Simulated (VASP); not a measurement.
# La2O (R-3m) in VASP: single point with PBE

Aim: the single point of La2O with PBE.

Program: VASP 6.6.1. These are calculated values, not measurements. Logs are shortened: lines on timing, memory, paths and dates and some standing lists are left out, and cuts for length are marked.

### 1 The cell of the first run

It takes space group R-3m (No. 166, trigonal). Conventional cell: a = 3.771 Å, b = 3.771 Å, c = 18.834 Å, α = 90.00°, β = 90.00°, γ = 120.00°. Within 3.5 Å of La (site symmetry 3m) lie 3 O at 2.57 Å and 3 La at 3.50 Å. Within 3.4 Å of O (site symmetry -3m) lie 6 La at 2.57 Å.

The cell was generated, and may not be a known phase.

### 2 Single point, PBE

File INCAR:

```
ALGO = Normal ; EDIFF = 1E-6
ENCUT = 600 ; GGA = PE
GGA_COMPAT = False ; ISIF = 2
ISMEAR = 0 ; LASPH = True
LCHARG = False ; LMAXMIX = 6
LREAL = False ; LWAVE = False
NBANDS = 21 ; NELM = 200
PREC = Accurate ; SIGMA = 0.2
```

File KPOINTS:

```
k-points
0
Gamma
  6 6 6
```

File POSCAR:

```
La2O
1.0
    1.8855598594      1.0886284924      6.2780866539
   -1.8855598594      1.0886284924      6.2780866539
    0.0000000000     -2.1772569848      6.2780866539
La O
2 1
Direct
    0.2606250844      0.2606250844      0.2606250844
    0.7393749156      0.7393749156      0.7393749156
    0.0000000000      0.0000000000      0.0000000000
```

Potentials or basis: VASP PAW PBE potentials, release 64 (La, O).

Launch:

```
cat potpaw_PBE.64/La/POTCAR potpaw_PBE.64/O/POTCAR > POTCAR
mpirun -np 1 vasp_std > vasp.out
```

OUTCAR:

```text
EDIFF = 1E-6
   ENCUT = 600
   GGA = PE
   ISIF = 2
   ISMEAR = 0
   LASPH = True
   LREAL = False
   NELM = 200
   PREC = Accurate

 ion  position               nearest neighbor table
   1  0.261  0.261  0.261-   3 2.57   3 2.57   3 2.57   2 3.50   2 3.50   2 3.50
   2  0.739  0.739  0.739-   3 2.57   3 2.57   3 2.57   1 3.50   1 3.50   1 3.50
   3  0.000  0.000  0.000-   2 2.57   2 2.57   1 2.57   1 2.57   2 2.57   1 2.57

  LATTYP: Found a trigonal (rhomboedric) cell.
 ALAT       =     6.6449093306
 COS(alpha) =     0.8389604586

  Lattice vectors:

 A1 = (   1.8855598594,   1.0886284924,   6.2780866539)
 A2 = (  -1.8855598594,   1.0886284924,   6.2780866539)
 A3 = (   0.0000000000,  -2.1772569848,   6.2780866539)

Analysis of symmetry for initial positions (statically):
=====================================================================
 Subroutine PRICEL returns:
 Original cell was already a primitive cell.

 Routine SETGRP: Setting up the symmetry group for a
 trigonal (rhombohedral) supercell.

 Subroutine GETGRP returns: Found 12 space group operations
 (whereof 12 operations were pure point group operations)
 out of a pool of 12 trial point group operations.

The static configuration has the point symmetry D_3d.

Analysis of symmetry for dynamics (positions and initial velocities):
=====================================================================
 Subroutine PRICEL returns:
 Original cell was already a primitive cell.

 Routine SETGRP: Setting up the symmetry group for a
 trigonal (rhombohedral) supercell.

 Subroutine GETGRP returns: Found 12 space group operations
 (whereof 12 operations were pure point group operations)
 out of a pool of 12 trial point group operations.

The dynamic configuration has the point symmetry D_3d.

 Subroutine INISYM returns: Found 12 space group operations
 (whereof 12 operations are pure point group operations),
 and found     1 'primitive' translations

----------------------------------------------------------------------------------------

                                     Primitive cell

  volume of cell :      77.3212

  direct lattice vectors                    reciprocal lattice vectors
     1.885559859  1.088628492  6.278086654     0.265173231  0.153097836  0.053094733
    -1.885559859  1.088628492  6.278086654    -0.265173231  0.153097836  0.053094733
     0.000000000 -2.177256985  6.278086654     0.000000000 -0.306195673  0.053094733

  length of vectors
     6.644909331  6.644909331  6.644909331     0.310764928  0.310764928  0.310764928

  position of ions in fractional coordinates (direct lattice)
     0.260625084  0.260625084  0.260625084
     0.739374916  0.739374916  0.739374916
     0.000000000  0.000000000  0.000000000

  ion indices of the primitive-cell ions
   primitive index   ion index
                 1           1
                 2           2
                 3           3

----------------------------------------------------------------------------------------

 KPOINTS: k-points

Automatic generation of k-mesh.
 Grid dimensions read from file:
 generate k-points for:    6    6    6

 Generating k-lattice:

  Cartesian coordinates                     Fractional coordinates (reciprocal lattice)
     0.044195538  0.025516306  0.008849122     0.166666667 -0.000000000 -0.000000000
    -0.044195538  0.025516306  0.008849122    -0.000000000  0.166666667 -0.000000000
     0.000000000 -0.051032612  0.008849122    -0.000000000 -0.000000000  0.166666667

  Length of vectors
     0.051794155  0.051794155  0.051794155

  Shift w.r.t. Gamma in fractional coordinates (k-lattice)
     0.000000000  0.000000000  0.000000000

 Subroutine IBZKPT returns following result:
 ===========================================

 Found     32 irreducible k-points:

 Following reciprocal coordinates:
            Coordinates               Weight
  0.000000  0.000000  0.000000      1.000000
  0.166667  0.000000  0.000000      6.000000
  0.333333  0.000000  0.000000      6.000000
  0.500000 -0.000000  0.000000      3.000000
  0.166667  0.166667  0.000000      6.000000
  0.333333  0.166667  0.000000     12.000000
[... 16 lines left out ...]
  0.500000  0.500000  0.166667      6.000000
 -0.333333  0.500000  0.166667     12.000000
 [... further k-points ...]
   k-points           NKPTS =     32   k-points in BZ     NKDIM =     32   number of bands    NBANDS=     21
   number of dos      NEDOS =    301   number of ions     NIONS =      3
   total plane-waves  NPLWV = 157464
   dimension x,y,z NGX =    54 NGY =   54 NGZ =   54
   dimension x,y,z NGXF=   108 NGYF=  108 NGZF=  108
   ions per type =               2   1
   NGX,Y,Z   is equivalent  to a cutoff of  13.51, 13.51, 13.51 a.u.
   NGXF,Y,Z  is equivalent  to a cutoff of  27.02, 27.02, 27.02 a.u.
 SYSTEM =  unknown system
   PREC   = accura    normal or accurate (medium, high low for compatibility)
   ISTART =      0    job   : 0-new  1-cont  2-samecut
   ICHARG =      2    charge: 1-file 2-atom 10-const
   ISPIN  =      1    spin polarized calculation?
   LNONCOLLINEAR =      F non collinear calculations
   LSORBIT =      F    spin-orbit coupling
   LASPH  =      T    aspherical Exc in radial PAW
   ENCUT  =  600.0 eV  44.10 Ry    6.64 a.u.  13.27 13.27 13.27*2*pi/ulx,y,z
   NELM   =    200;   NELMIN=  2; NELMDL= -5     # of ELM steps
   EDIFF  = 0.1E-05   stopping-criterion for ELM
   LREAL  =      F    real-space projection
   EDIFFG = 0.1E-04   stopping-criterion for IOM
   NSW    =      0    number of steps for IOM
   IBRION =     -1    ionic relax: 0-MD 1-quasi-New 2-CG
   NFREE  =      0    steps in history (QN), initial steepest desc. (CG)
   ISIF   =      2    stress and relaxation
   ISYM   =      2    0-nonsym 1-usesym 2-fastsym
   POTIM  = 0.5000    time-step for ionic-motion
   TEBEG  =    0.0;   TEEND  =   0.0 temperature during run
   PSTRESS=    0.0 pullay stress
   NELECT =      28.0000    total number of electrons
   NUPDOWN=      -1.0000    fix difference up-down
   EMIN   =  10.00;   EMAX   =-10.00  energy-range for DOS
   EFERMI =   0.00;   METHOD = LEGACY
   ISMEAR =     0;   SIGMA  =   0.20  broadening in eV -4-tet -1-fermi 0-gaus
   EFERMI_NEDOS =   21; number of points for ismear=-14 and -15
   IALGO  =     38    algorithm
   IMIX   =      4    mixing-type and parameters
     AMIX     =   0.40;   BMIX     =  1.00
     AMIX_MAG =   1.60;   BMIX_MAG =  1.00
  volume/ion in A,a.u.               =      25.77       173.93
  Fermi-wavevector in a.u.,A,eV,Ry     =   1.166885  2.205093 18.525967  1.361620
  Thomas-Fermi vector in A             =   2.303392
   LORBIT       =      0    0 simple, 1 ext, 2 COOP (PROOUT), +10 PAW based schemes
   GGA     = PE    functional components
   LHFCALC =     F    Hartree Fock is set to
   AEXX    =    0.0000 exact exchange contribution
   IVDW    =     0    specifies the selected vdW correction
   LEPSILON=     F    determine dielectric tensor
   LRPA    =     F    only Hartree local field effects (RPA)
 non-spin polarized calculation
 Gauss-broadening in eV      SIGMA  =   0.20
  energy-cutoff  :      600.00
  volume of cell :       77.32
 maximum number of plane-waves:      2612
 NGX is ok and might be reduce to    54
   NGX = 27   NGY = 27   NGZ = 27

 number of electron      28.0000000 magnetization

 Free energy of the ion-electron system (eV)
  ---------------------------------------------------
  ext. energy  EPLUGINS =         0.00000000
  ---------------------------------------------------
  free energy    TOTEN  =       -19.94127455 eV

  energy without entropy =      -19.85710472  energy(sigma->0) =      -19.89918964

 E-fermi :   8.2484     XC(G=0):  -9.8804

 val. band max:        8.2138466453   @ k =  -0.3333   0.1667   0.1667
 cond. band min:       8.2574051093   @ k =  -0.3333  -0.3333   0.1667
 fundamental gap:      0.0435584640
 Fermi energy:         8.2483804725

 k-point     1 :       0.0000    0.0000    0.0000
  band No.  band energies     occupation
      1     -24.7137      2.00000
      2     -24.4369      2.00000
      3     -11.4965      2.00000
      4      -7.9074      2.00000
      5      -7.8973      2.00000
      6      -7.8973      2.00000
[... 13 lines left out ...]
     20      10.1548      0.00000
     21      10.1657      0.00000

 k-point     2 :       0.1667    0.0000    0.0000
  band No.  band energies     occupation
      1     -24.6618      2.00000
      2     -24.4200      2.00000
      3     -11.5236      2.00000
      4      -8.4003      2.00000
      5      -8.1366      2.00000
      6      -8.0071      2.00000
[... 13 lines left out ...]
     20      10.1584      0.00000
     21      10.2187      0.00000

 k-point     3 :       0.3333    0.0000    0.0000
  band No.  band energies     occupation
      1     -24.5453      2.00000
      2     -24.3964      2.00000
      3     -11.6468      2.00000
      4      -8.8259      2.00000
      5      -8.3731      2.00000
      6      -8.1923      2.00000
[... 13 lines left out ...]
     20      10.1520      0.00000
     21      10.2277      0.00000

 k-point     4 :       0.5000   -0.0000    0.0000
  band No.  band energies     occupation
      1     -24.4669      2.00000
      2     -24.4033      2.00000
      3     -11.7428      2.00000
      4      -8.9963      2.00000
      5      -8.2901      2.00000
      6      -8.2761      2.00000
[... 13 lines left out ...]
     20      10.1399      0.00000
     21      10.1995      0.00000

 k-point     5 :       0.1667    0.1667    0.0000
  band No.  band energies     occupation
      1     -24.6602      2.00000
      2     -24.4217      2.00000
      3     -11.5214      2.00000
      4      -8.4445      2.00000
      5      -8.0807      2.00000
      6      -8.0222      2.00000
[... 13 lines left out ...]
     20      10.1007      0.00000
     21      10.2372      0.00000
[... 382 lines left out ...]
     20      10.1587      0.00000
     21      10.2705      0.00000

 k-point    22 :      -0.1667    0.3333    0.1667
  band No.  band energies     occupation
      1     -24.4786      2.00000
      2     -24.3915      2.00000
      3     -11.7161      2.00000
      4      -8.9556      2.00000
      5      -8.6185      2.00000
      6      -8.2654      2.00000
[... 13 lines left out ...]
     20      10.1608      0.00000
     21      10.2228      0.00000

 k-point    23 :       0.5000    0.5000    0.1667
  band No.  band energies     occupation
      1     -24.5368      2.00000
      2     -24.4052      2.00000
      3     -11.6573      2.00000
      4      -8.9164      2.00000
      5      -8.2281      2.00000
      6      -8.1795      2.00000
[... 13 lines left out ...]
     20      10.1919      0.00000
     21      10.2890      0.00000

 k-point    24 :      -0.3333    0.5000    0.1667
  band No.  band energies     occupation
      1     -24.4717      2.00000
      2     -24.3984      2.00000
      3     -11.7257      2.00000
      4      -8.9855      2.00000
      5      -8.6109      2.00000
      6      -8.1800      2.00000
[... 13 lines left out ...]
     20      10.2000      0.00000
     21      10.2455      0.00000

 [... further k-points ...]

------------------------ aborting loop because EDIFF is reached ----------------------------------------

  FORCE on cell =-STRESS in cart. coord.  units (eV):
  Direction    XX          YY          ZZ          XY          YZ          ZX
  --------------------------------------------------------------------------------------
  -------------------------------------------------------------------------------------
  Total        0.1554199      0.1554199      0.2271902      0.0000000     -0.0000000      0.0000000
  in kB        3.2204644      3.2204644      4.7076225      0.0000000     -0.0000000      0.0000000
  external PRESSURE =       3.7161838 kB  Pullay stress =       0.0000000 kB

 VOLUME and BASIS-vectors are now :
 -----------------------------------------------------------------------------
  energy-cutoff  :      600.00
  volume of cell :       77.32
      direct lattice vectors                 reciprocal lattice vectors
     1.885559859  1.088628492  6.278086654     0.265173231  0.153097836  0.053094733
    -1.885559859  1.088628492  6.278086654    -0.265173231  0.153097836  0.053094733
     0.000000000 -2.177256985  6.278086654     0.000000000 -0.306195673  0.053094733

 POSITION                                       TOTAL-FORCE (eV/Angst)
 -----------------------------------------------------------------------------------
      0.00000      0.00000      4.90868         0.000000      0.000000     -0.002620
      0.00000      0.00000     13.92558         0.000000     -0.000000      0.002620
      0.00000      0.00000      0.00000         0.000000     -0.000000     -0.000000
 -----------------------------------------------------------------------------------
    total drift:                               -0.000000      0.000000     -0.000000

  FREE ENERGIE OF THE ION-ELECTRON SYSTEM (eV)
  ---------------------------------------------------
  free  energy   TOTEN  =       -19.9412745470 eV

  energy  without entropy=      -19.8571047231  energy(sigma->0) =      -19.89918964
```

It took 4.1 min on 1 thread of Intel Xeon 8481C, shared host; peak memory 0.43 GiB.

What came out:

| Property | Result |
| --- | --- |
| Free energy | -19.9413 eV |
| Pressure | 0.4 GPa |
| Band gap on the k mesh | zero (bands 14 and 15 overlap by 0.25 eV) |

Forces on the atoms (eV/Å):
```
La   0.000  0.000 -0.003
La   0.000  0.000  0.003
O    0.000  0.000  0.000
```

Stress tensor (GPa, compression positive):
```
0.32 0.00 0.00
0.00 0.32 0.00
0.00 0.00 0.47
```

Caveat: spin-orbit coupling is left out, which moves the levels of the heavy elements.

The gap in the log of VASP goes by the Fermi energy; the results here count the filled bands.